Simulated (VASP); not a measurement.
# SnO in VASP: single point with PBE+D3(BJ)

Aim: the single point of SnO with PBE+D3(BJ).

Everything below comes from runs of VASP 6.6.1. Logs are shortened: lines on timing, memory, paths and dates and some standing lists are left out, and cuts for length are marked.

**1. The cell of the first run**

The cell holds a slab with vacuum, 8 atoms: a = 3.820 Å, b = 3.820 Å, c = 22.226 Å, α = 90.00°, β = 90.00°, γ = 90.00°.

**2. Single point, PBE+D3(BJ) (layers slid over each other, then relaxed in part)**

Input file INCAR:

```
ALGO = Normal
DIPOL = 0.5 0.5 0.383
EDIFF = 1E-6
ENCUT = 520
GGA = PE
GGA_COMPAT = F
IDIPOL = 3
ISIF = 2
ISMEAR = 0
IVDW = 12
LASPH = T
LCHARG = T
LDIPOL = T
LELF = T
LREAL = F
LVACPOTAV = T
LVHAR = T
LWAVE = F
NBANDS = 50
NELM = 120
NELMDL = -8
PREC = Accurate
SIGMA = 0.05
```

Input file KPOINTS:

```
k-points
0
Gamma
  7 7 1
```

Input file POSCAR:

```
SnO
1.0
    3.8201526690      0.0003049820      0.0000000000
   -0.0003049821      3.8201526690      0.0000000000
    0.0000000000      0.0000000000     22.2260755522
Sn O
4 4
Direct
    0.9999453086      0.9999453086      0.2024648926
    0.4999453086      0.4999453086      0.3084897512
    0.6666119753      0.9999453086      0.4575352083
    1.1666119753      1.4999453086      0.5635613643
    0.9999461247      0.4999453086      0.2555773774
    0.4999461247      0.9999453086      0.2554965625
    0.6666111591      1.4999453086      0.5105323463
    1.1666111591      0.9999453086      0.5104518241
```

Potentials or basis: VASP PAW PBE potentials, release 64 (Sn_d, O).

Started as:

```console
$ cat potpaw_PBE.64/Sn_d/POTCAR potpaw_PBE.64/O/POTCAR > POTCAR
$ mpirun -np 1 vasp_std > vasp.out
```

OUTCAR:

```text
EDIFF = 1E-6
   ENCUT = 520
   GGA = PE
   ISIF = 2
   ISMEAR = 0
   IVDW = 12
   LASPH = T
   LREAL = F
   NELM = 120
   NELMDL = -8
   PREC = Accurate
 IVDW          = 12

 ion  position               nearest neighbor table
   1  1.000  1.000  0.202-   6 2.24   6 2.24   5 2.25   5 2.25   2 3.58   2 3.58   2 3.58   2 3.58

   2  0.500  0.500  0.308-   5 2.24   5 2.24   6 2.24   6 2.24   1 3.58   1 3.58   1 3.58   1 3.58

   3  0.667  1.000  0.458-   8 2.24   8 2.24   7 2.24   7 2.24   4 3.58   4 3.58   4 3.58   4 3.58

   4  0.167  0.500  0.564-   7 2.24   7 2.24   8 2.25   8 2.25   3 3.58   3 3.58   3 3.58   3 3.58

   5  1.000  0.500  0.256-   2 2.24   2 2.24   1 2.25   1 2.25
   6  0.500  1.000  0.255-   2 2.24   2 2.24   1 2.24   1 2.24
   7  0.667  0.500  0.511-   3 2.24   3 2.24   4 2.24   4 2.24
   8  0.167  1.000  0.510-   3 2.24   3 2.24   4 2.25   4 2.25

  LATTYP: Found a simple tetragonal cell.
 ALAT       =     3.8201526812
 C/A-ratio  =     5.8181118419

  Lattice vectors:

 A1 = (   3.8201526690,   0.0003049820,   0.0000000000)
 A2 = (  -0.0003049821,   3.8201526690,   0.0000000000)
 A3 = (   0.0000000000,   0.0000000000,  22.2260755522)

Analysis of symmetry for initial positions (statically):
=====================================================================
 Subroutine PRICEL returns:
 Original cell was already a primitive cell.

 Routine SETGRP: Setting up the symmetry group for a
 simple tetragonal supercell.

 Subroutine GETGRP returns: Found  4 space group operations
 (whereof  1 operations were pure point group operations)
 out of a pool of 16 trial point group operations.

The static configuration has the point symmetry C_1 .
 The point group associated with its full space group is C_2h.

Analysis of symmetry for dynamics (positions and initial velocities):
=====================================================================
 Subroutine PRICEL returns:
 Original cell was already a primitive cell.

 Routine SETGRP: Setting up the symmetry group for a
 simple tetragonal supercell.

 Subroutine GETGRP returns: Found  4 space group operations
 (whereof  1 operations were pure point group operations)
 out of a pool of 16 trial point group operations.

The dynamic configuration has the point symmetry C_1 .
 The point group associated with its full space group is C_2h.

 Subroutine INISYM returns: Found  4 space group operations
 (whereof  1 operations are pure point group operations),
 and found     1 'primitive' translations

----------------------------------------------------------------------------------------

                                     Primitive cell

  volume of cell :     324.3577

  direct lattice vectors                    reciprocal lattice vectors
     3.820152669  0.000304982  0.000000000     0.261769641  0.000020898  0.000000000
    -0.000304982  3.820152669  0.000000000    -0.000020898  0.261769641  0.000000000
     0.000000000  0.000000000 22.226075552     0.000000000  0.000000000  0.044992198

  length of vectors
     3.820152681  3.820152681 22.226075552     0.261769642  0.261769642  0.044992198

  position of ions in fractional coordinates (direct lattice)
     0.999945309  0.999945309  0.202464893
     0.499945309  0.499945309  0.308489751
     0.666611975  0.999945309  0.457535208
     0.166611975  0.499945309  0.563561364
     0.999946125  0.499945309  0.255577377
     0.499946125  0.999945309  0.255496562
     0.666611159  0.499945309  0.510532346
     0.166611159  0.999945309  0.510451824

  ion indices of the primitive-cell ions
   primitive index   ion index
                 1           1
                 2           2
                 3           3
                 4           4
                 5           5
                 6           6
                 7           7
                 8           8

----------------------------------------------------------------------------------------

 KPOINTS: k-points

Automatic generation of k-mesh.
 Grid dimensions read from file:
 generate k-points for:    7    7    1

 Generating k-lattice:

  Cartesian coordinates                     Fractional coordinates (reciprocal lattice)
     0.037395663  0.000002985  0.000000000     0.142857143  0.000000000  0.000000000
    -0.000002985  0.037395663  0.000000000     0.000000000  0.142857143  0.000000000
     0.000000000  0.000000000  0.044992198     0.000000000  0.000000000  1.000000000

  Length of vectors
     0.037395663  0.037395663  0.044992198

  Shift w.r.t. Gamma in fractional coordinates (k-lattice)
     0.000000000  0.000000000  0.000000000

 Subroutine IBZKPT returns following result:
 ===========================================

 Found     16 irreducible k-points:

 Following reciprocal coordinates:
            Coordinates               Weight
  0.000000  0.000000  0.000000      1.000000
  0.142857 -0.000000  0.000000      2.000000
 -0.000000  0.142857  0.000000      2.000000
  0.285714 -0.000000  0.000000      2.000000
 -0.000000  0.285714  0.000000      2.000000
  0.428571 -0.000000  0.000000      2.000000
[... 8 lines left out ...]
 -0.285714  0.428571  0.000000      4.000000
  0.428571  0.428571  0.000000      4.000000
   k-points           NKPTS =     16   k-points in BZ     NKDIM =     16   number of bands    NBANDS=     50
   number of dos      NEDOS =    301   number of ions     NIONS =      8
   total plane-waves  NPLWV = 131712
   dimension x,y,z NGX =    28 NGY =   28 NGZ =  168
   dimension x,y,z NGXF=    56 NGYF=   56 NGZF=  336
   ions per type =               4   4
   NGX,Y,Z   is equivalent  to a cutoff of  12.19, 12.19, 12.57 a.u.
   NGXF,Y,Z  is equivalent  to a cutoff of  24.37, 24.37, 25.13 a.u.
 SYSTEM =  unknown system
   PREC   = accura    normal or accurate (medium, high low for compatibility)
   ISTART =      0    job   : 0-new  1-cont  2-samecut
   ICHARG =      2    charge: 1-file 2-atom 10-const
   ISPIN  =      1    spin polarized calculation?
   LNONCOLLINEAR =      F non collinear calculations
   LSORBIT =      F    spin-orbit coupling
   LASPH  =      T    aspherical Exc in radial PAW
   ENCUT  =  520.0 eV  38.22 Ry    6.18 a.u.   7.10  7.10 41.33*2*pi/ulx,y,z
   NELM   =    120;   NELMIN=  2; NELMDL= -8     # of ELM steps
   EDIFF  = 0.1E-05   stopping-criterion for ELM
   LREAL  =      F    real-space projection
   EDIFFG = 0.1E-04   stopping-criterion for IOM
   NSW    =      0    number of steps for IOM
   IBRION =     -1    ionic relax: 0-MD 1-quasi-New 2-CG
   NFREE  =      0    steps in history (QN), initial steepest desc. (CG)
   ISIF   =      2    stress and relaxation
   ISYM   =      2    0-nonsym 1-usesym 2-fastsym
   POTIM  = 0.5000    time-step for ionic-motion
   TEBEG  =    0.0;   TEEND  =   0.0 temperature during run
   PSTRESS=    0.0 pullay stress
   NELECT =      80.0000    total number of electrons
   NUPDOWN=      -1.0000    fix difference up-down
   EMIN   =  10.00;   EMAX   =-10.00  energy-range for DOS
   EFERMI =   0.00;   METHOD = LEGACY
   ISMEAR =     0;   SIGMA  =   0.05  broadening in eV -4-tet -1-fermi 0-gaus
   EFERMI_NEDOS =   21; number of points for ismear=-14 and -15
   IALGO  =     38    algorithm
   IMIX   =      4    mixing-type and parameters
     AMIX     =   0.40;   BMIX     =  1.00
     AMIX_MAG =   1.60;   BMIX_MAG =  1.00
  volume/ion in A,a.u.               =      40.54       273.61
  Fermi-wavevector in a.u.,A,eV,Ry     =   1.026668  1.940121 14.341186  1.054047
  Thomas-Fermi vector in A             =   2.160573
   LORBIT       =      0    0 simple, 1 ext, 2 COOP (PROOUT), +10 PAW based schemes
   GGA     = PE    functional components
   LHFCALC =     F    Hartree Fock is set to
   AEXX    =    0.0000 exact exchange contribution
   IVDW    =    12    specifies the selected vdW correction
   LEPSILON=     F    determine dielectric tensor
   LRPA    =     F    only Hartree local field effects (RPA)
 non-spin polarized calculation
 Gauss-broadening in eV      SIGMA  =   0.05
  energy-cutoff  :      520.00
  volume of cell :      324.36
 maximum number of plane-waves:      8769
   NGX = 15   NGY = 15   NGZ = 83

 dipolmoment           0.000000      0.000000      0.000125 electrons x Angstroem

 number of electron      79.9999987 magnetization

 dipolmoment           0.000000      0.000000     -0.000473 electrons x Angstroem

 Free energy of the ion-electron system (eV)
  ---------------------------------------------------
  ext. energy  EPLUGINS =         0.00000000
  ---------------------------------------------------
  free energy    TOTEN  =       -45.14404083 eV

  energy without entropy =      -45.14404083  energy(sigma->0) =      -45.14404083

 E-fermi :   0.4179     XC(G=0):  -5.2047

 val. band max:        0.1330875092   @ k =   0.2857  -0.0000   0.0000
 cond. band min:       2.0006416418   @ k =   0.4286  -0.0000   0.0000
 fundamental gap:      1.8675541326
 Fermi energy:         0.4178826520

 k-point     1 :       0.0000    0.0000    0.0000
  band No.  band energies     occupation
      1     -21.0688      2.00000
      2     -21.0665      2.00000
      3     -20.7029      2.00000
      4     -20.7006      2.00000
      5     -20.6693      2.00000
      6     -20.6679      2.00000
[... 42 lines left out ...]
     49       5.2187      0.00000
     50       5.3767      0.00000

 k-point     2 :       0.1429   -0.0000    0.0000
  band No.  band energies     occupation
      1     -21.0599      2.00000
      2     -21.0574      2.00000
      3     -20.7040      2.00000
      4     -20.7013      2.00000
      5     -20.6708      2.00000
      6     -20.6670      2.00000
[... 42 lines left out ...]
     49       5.4638      0.00000
     50       5.5255      0.00000

 k-point     3 :      -0.0000    0.1429    0.0000
  band No.  band energies     occupation
      1     -21.0599      2.00000
      2     -21.0575      2.00000
      3     -20.7048      2.00000
      4     -20.7023      2.00000
      5     -20.6702      2.00000
      6     -20.6678      2.00000
[... 678 lines left out ...]
     49       5.9316      0.00000
     50       6.1441      0.00000

 k-point    16 :       0.4286    0.4286    0.0000
  band No.  band energies     occupation
      1     -21.0101      2.00000
      2     -21.0067      2.00000
      3     -20.9959      2.00000
      4     -20.9923      2.00000
      5     -20.6755      2.00000
      6     -20.6704      2.00000
[... 42 lines left out ...]
     49       6.2802      0.00000
     50       6.5357      0.00000

------------------------ aborting loop because EDIFF is reached ----------------------------------------

 Edisp (eV)   -1.33083

 E8    (eV) :    -0.5894

  FORCE on cell =-STRESS in cart. coord.  units (eV):
  Direction    XX          YY          ZZ          XY          YZ          ZX
  --------------------------------------------------------------------------------------
  -------------------------------------------------------------------------------------
  Total       0.49703     0.83913     0.28726    -0.00003     0.00005     0.63861
  in kB       2.45511     4.14490     1.41894    -0.00013     0.00025     3.15445
  external pressure =        2.67 kB  Pullay stress =        0.00 kB

 VOLUME and BASIS-vectors are now :
 -----------------------------------------------------------------------------
  energy-cutoff  :      520.00
  volume of cell :      324.36
      direct lattice vectors                 reciprocal lattice vectors
     3.820152669  0.000304982  0.000000000     0.261769641  0.000020898  0.000000000
    -0.000304982  3.820152669  0.000000000    -0.000020898  0.261769641  0.000000000
     0.000000000  0.000000000 22.226075552     0.000000000  0.000000000  0.044992198

 POSITION                                       TOTAL-FORCE (eV/Angst)
 -----------------------------------------------------------------------------------
      3.81964      3.82025      4.50000        -0.012450     -0.000001     -0.097443
      1.90971      1.91002      6.85652        -0.067942     -0.000005      0.096061
      2.54625      3.82015     10.16921         0.067942      0.000005     -0.096061
      0.63633      1.90992     12.52576         0.012450      0.000001      0.097443
      3.81979      1.91017      5.68048        -0.081001     -0.000006      0.003573
      1.90957      3.82010      5.67869         0.024893      0.000002      0.001051
      2.54640      1.91007     11.34713        -0.024893     -0.000002     -0.001051
      0.63618      3.81999     11.34534         0.081001      0.000006     -0.003573
 -----------------------------------------------------------------------------------
    total drift:                               -0.000102     -0.000002     -0.202792

  FREE ENERGIE OF THE ION-ELECTRON SYSTEM (eV)
  ---------------------------------------------------
  free  energy   TOTEN  =       -46.4748713989 eV

  energy  without entropy=      -46.4748713989  energy(sigma->0) =      -46.47487140

 vacuum level on the upper side and lower side of the slab         4.922         4.928
```

Wall time 7.4 min (1 thread of Oxide Virtual Turin-like, shared host); peak memory 0.42 GiB.

Results:

```
Free energy                : -46.4749 eV
Largest force              : 0.118 eV/Å
Band gap on the k mesh     : 1.87 eV (least direct gap 2.10 eV)
Dispersion energy per atom : -0.166 eV
```

Forces on the atoms (eV/Å):
```
Sn  -0.012  0.000 -0.097
Sn  -0.068  0.000  0.096
Sn   0.068  0.000 -0.096
Sn   0.012  0.000  0.097
O   -0.081  0.000  0.004
O    0.025  0.000  0.001
O   -0.025  0.000 -0.001
O    0.081  0.000 -0.004
```

Caveat: the cell differs from its parent crystal (layers slid over each other, then relaxed in part); spin-orbit coupling is left out, which moves the levels of the heavy elements.
